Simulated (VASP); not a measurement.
# Cd (Fm-3m) in VASP: notebook

Runs on Cd. Level: PBE. Tasks: single point.

Everything below comes from runs of VASP 6.6.1. Logs are shortened: lines on timing, memory, paths and dates and some standing lists are left out, and cuts for length are marked.

## Step 1: The cell of the first run

The structure is cubic, space group Fm-3m (No. 225). Conventional cell: a = 4.408 Å, b = 4.408 Å, c = 4.408 Å, α = 90.00°, β = 90.00°, γ = 90.00°. Within 4.1 Å of Cd (site symmetry m-3m) lie 12 Cd at 3.12 Å.

This isn't the form of Cd at room conditions, which is hcp.

## Step 2: Single point, PBE (21.41 Å³/atom)

The input, INCAR:

```
SYSTEM = Cd
  ALGO = Normal
  EDIFF = 1E-6
  ENCUT = 520
  GGA = PE
  ISIF = 2
  ISMEAR = -1
  LASPH = .True.
  LCHARG = .False.
  LREAL = .False.
  LWAVE = .False.
  NBANDS = 12
  NELM = 100
  PREC = Accurate
  SIGMA = 0.03
```

The input, KPOINTS:

```
k-points
0
Gamma
  14 14 14
  0 0 0
```

The input, POSCAR:

```
Cd
1.0
    0.0000000000      2.2039936252      2.2039936252
    2.2039936252      0.0000000000      2.2039936252
    2.2039936252      2.2039936252      0.0000000000
Cd
1
Direct
    0.0000000000      0.0000000000      0.0000000000
```

Potentials or basis: VASP PAW PBE potentials, release 64 (Cd).

On the command line:

```sh
$ cat potpaw_PBE.64/Cd/POTCAR > POTCAR
$ mpirun -np 1 vasp_std > vasp.out
```

OUTCAR:

```text
SYSTEM = Cd
   EDIFF = 1E-6
   ENCUT = 520
   GGA = PE
   ISIF = 2
   ISMEAR = -1
   LASPH = .True.
   LREAL = .False.
   NELM = 100
   PREC = Accurate

 ion  position               nearest neighbor table
   1  0.000  0.000  0.000-

  LATTYP: Found a face centered cubic cell.
 ALAT       =     4.4079872504

  Lattice vectors:

 A1 = (   0.0000000000,   2.2039936252,   2.2039936252)
 A2 = (   2.2039936252,   0.0000000000,   2.2039936252)
 A3 = (   2.2039936252,   2.2039936252,   0.0000000000)

Analysis of symmetry for initial positions (statically):
=====================================================================
 Subroutine PRICEL returns:
 Original cell was already a primitive cell.

 Routine SETGRP: Setting up the symmetry group for a
 face centered cubic supercell.

 Subroutine GETGRP returns: Found 48 space group operations
 (whereof 48 operations were pure point group operations)
 out of a pool of 48 trial point group operations.

The static configuration has the point symmetry O_h .

Analysis of symmetry for dynamics (positions and initial velocities):
=====================================================================
 Subroutine PRICEL returns:
 Original cell was already a primitive cell.

 Routine SETGRP: Setting up the symmetry group for a
 face centered cubic supercell.

 Subroutine GETGRP returns: Found 48 space group operations
 (whereof 48 operations were pure point group operations)
 out of a pool of 48 trial point group operations.

The dynamic configuration has the point symmetry O_h .

 Subroutine INISYM returns: Found 48 space group operations
 (whereof 48 operations are pure point group operations),
 and found     1 'primitive' translations

----------------------------------------------------------------------------------------

                                     Primitive cell

  volume of cell :      21.4122

  direct lattice vectors                    reciprocal lattice vectors
     0.000000000  2.203993625  2.203993625    -0.226860910  0.226860910  0.226860910
     2.203993625  0.000000000  2.203993625     0.226860910 -0.226860910  0.226860910
     2.203993625  2.203993625  0.000000000     0.226860910  0.226860910 -0.226860910

  length of vectors
     3.116917676  3.116917676  3.116917676     0.392934623  0.392934623  0.392934623

  position of ions in fractional coordinates (direct lattice)
     0.000000000  0.000000000  0.000000000

  ion indices of the primitive-cell ions
   primitive index   ion index
[... 74 lines left out ...]
   LREAL  =      F    real-space projection
   EDIFFG = 0.1E-04   stopping-criterion for IOM
   NSW    =      0    number of steps for IOM
   IBRION =     -1    ionic relax: 0-MD 1-quasi-New 2-CG
   NFREE  =      0    steps in history (QN), initial steepest desc. (CG)
   ISIF   =      2    stress and relaxation
   ISYM   =      2    0-nonsym 1-usesym 2-fastsym
   POTIM  = 0.5000    time-step for ionic-motion
   TEBEG  =    0.0;   TEEND  =   0.0 temperature during run
   PSTRESS=    0.0 pullay stress
   NELECT =      12.0000    total number of electrons
   NUPDOWN=      -1.0000    fix difference up-down
   EMIN   =  10.00;   EMAX   =-10.00  energy-range for DOS
   EFERMI =   0.00;   METHOD = LEGACY
   ISMEAR =    -1;   SIGMA  =   0.03  broadening in eV -4-tet -1-fermi 0-gaus
   EFERMI_NEDOS =   21; number of points for ismear=-14 and -15
   IALGO  =     38    algorithm
   IMIX   =      4    mixing-type and parameters
     AMIX     =   0.40;   BMIX     =  1.00
     AMIX_MAG =   1.60;   BMIX_MAG =  1.00
  volume/ion in A,a.u.               =      21.41       144.50
  Fermi-wavevector in a.u.,A,eV,Ry     =   1.349734  2.550628 24.786854  1.821782
  Thomas-Fermi vector in A             =   2.477297
   LORBIT       =      0    0 simple, 1 ext, 2 COOP (PROOUT), +10 PAW based schemes
   GGA     = PE    functional components
[... 5 lines left out ...]
 non-spin polarized calculation
  energy-cutoff  :      520.00
  volume of cell :       21.41
 maximum number of plane-waves:       592
   NGX = 11   NGY = 11   NGZ = 11

 number of electron      12.0000006 magnetization

 Free energy of the ion-electron system (eV)
  ---------------------------------------------------
  ext. energy  EPLUGINS =         0.00000000
  ---------------------------------------------------
  free energy    TOTEN  =        -0.73204399 eV

  energy without entropy =       -0.73162791  energy(sigma->0) =       -0.73183595

 E-fermi :   2.9805     XC(G=0): -11.0888

 val. band max:        2.7478755361   @ k =  -0.3571   0.3571   0.1429
 cond. band min:       3.0057826304   @ k =   0.5000   0.1429   0.0000
 fundamental gap:      0.2579070943
 Fermi energy:         2.9805462266

 k-point     1 :       0.0000    0.0000    0.0000
  band No.  band energies     occupation
      1      -6.2119      2.00000
      2      -6.2119      2.00000
      3      -6.2119      2.00000
      4      -5.9536      2.00000
      5      -5.7390      2.00000
      6      -5.7390      2.00000
      7      16.9440      0.00000
      8      18.1255      0.00000
      9      18.1255      0.00000
     10      18.1255      0.00000
     11      21.5261      0.00000
     12      21.5261      0.00000
[... 331 lines left out ...]
 k-point    24 :       0.2857    0.1429    0.0000
  band No.  band energies     occupation
      1      -6.4570      2.00000
      2      -6.0904      2.00000
      3      -5.9609      2.00000
      4      -5.9573      2.00000
      5      -5.5456      2.00000
      6      -3.7867      2.00000
      7      10.1406      0.00000
      8      13.8713      0.00000
      9      15.5128      0.00000
     10      15.8717      0.00000
     11      19.0241      0.00000
     12      23.3181      0.00000

 [... further k-points ...]

------------------------ aborting loop because EDIFF is reached ----------------------------------------

  FORCE on cell =-STRESS in cart. coord.  units (eV):
  Direction    XX          YY          ZZ          XY          YZ          ZX
  --------------------------------------------------------------------------------------
  -------------------------------------------------------------------------------------
  Total        0.4755004      0.4755004      0.4755004     -0.0000000     -0.0000000     -0.0000000
  in kB       35.5795513     35.5795513     35.5795513     -0.0000000     -0.0000000     -0.0000000
  external PRESSURE =      35.5795513 kB  Pullay stress =       0.0000000 kB

 VOLUME and BASIS-vectors are now :
 -----------------------------------------------------------------------------
  energy-cutoff  :      520.00
  volume of cell :       21.41
      direct lattice vectors                 reciprocal lattice vectors
     0.000000000  2.203993625  2.203993625    -0.226860910  0.226860910  0.226860910
     2.203993625  0.000000000  2.203993625     0.226860910 -0.226860910  0.226860910
     2.203993625  2.203993625  0.000000000     0.226860910  0.226860910 -0.226860910

 POSITION                                       TOTAL-FORCE (eV/Angst)
 -----------------------------------------------------------------------------------
      0.00000      0.00000      0.00000        -0.000000     -0.000000      0.000000
 -----------------------------------------------------------------------------------
    total drift:                               -0.000000     -0.000000     -0.000000

  FREE ENERGIE OF THE ION-ELECTRON SYSTEM (eV)
  ---------------------------------------------------
  free  energy   TOTEN  =        -0.7320439872 eV

  energy  without entropy=       -0.7316279083  energy(sigma->0) =       -0.73183595
```

Run time: 30 s. Hardware: 1 thread of AMD EPYC 7R13, shared host; peak memory 0.12 GiB.

Results:

```yaml
Free_energy: -0.7320 eV
Pressure: 3.6 GPa
Band_gap_on_the_k_mesh: zero (bands 6 and 7 overlap by 2.69 eV)
```

Levels at points of the mesh, in eV from the Fermi level:
```tsv
k point	band 4	band 5	band 6	band 7	band 8	band 9
(0.00, 0.00, 0.00)	-8.93	-8.72	-8.72	13.96	15.14	15.14
(0.50, 0.00, 0.00)	-8.33	-8.33	-2.40	-1.29	12.72	12.72
(0.50, 0.50, 0.00)	-8.23	-8.23	-0.86	1.46	6.86	6.86
```

Caveat: the cell stands under pressure.

## Step 3: Single point, PBE (22.08 Å³/atom)

This run uses another cell than the first one, of 22.08 Å³/atom.

The input, INCAR:

```
ALGO = Normal
EDIFF = 1E-6
ENCUT = 520
GGA = PE
ISIF = 2
ISMEAR = -1
LASPH = T
LCHARG = T
LELF = T
LREAL = F
LVHAR = T
LWAVE = F
NBANDS = 12
NELM = 80
PREC = Accurate
SIGMA = 0.03
```

The input, KPOINTS:

```
k-points
0
Gamma
  14 14 14
```

The input, POSCAR:

```
Cd
1.0
    0.0000000000      2.2268005103      2.2268005103
    2.2268005103      0.0000000000      2.2268005103
    2.2268005103      2.2268005103      0.0000000000
Cd
1
Direct
    0.0000000000      0.0000000000      0.0000000000
```

Potentials or basis: VASP PAW PBE potentials, release 64 (Cd).

On the command line:

```sh
$ cat potpaw_PBE.64/Cd/POTCAR > POTCAR
$ mpirun -np 1 vasp_std > vasp.out
```

It took 33 s on 1 thread of AMD EPYC 7R13, shared host; peak memory 0.12 GiB.

Results (log left out):

```
Free energy            : -0.7431 eV
Pressure               : 1.7 GPa
Band gap on the k mesh : zero (bands 6 and 7 overlap by 2.74 eV)
```

Levels at points of the mesh, in eV from the Fermi level:
```csv
k point,band 4,band 5,band 6,band 7,band 8,band 9
"(0.00, 0.00, 0.00)",-8.68,-8.65,-8.65,13.87,14.86,14.86
"(0.50, 0.00, 0.00)",-8.28,-8.28,-2.26,-1.32,12.46,12.46
"(0.50, 0.50, 0.00)",-8.19,-8.19,-0.76,1.36,6.77,6.77
```

The gap in the log of VASP goes by the Fermi energy; the results here count the filled bands.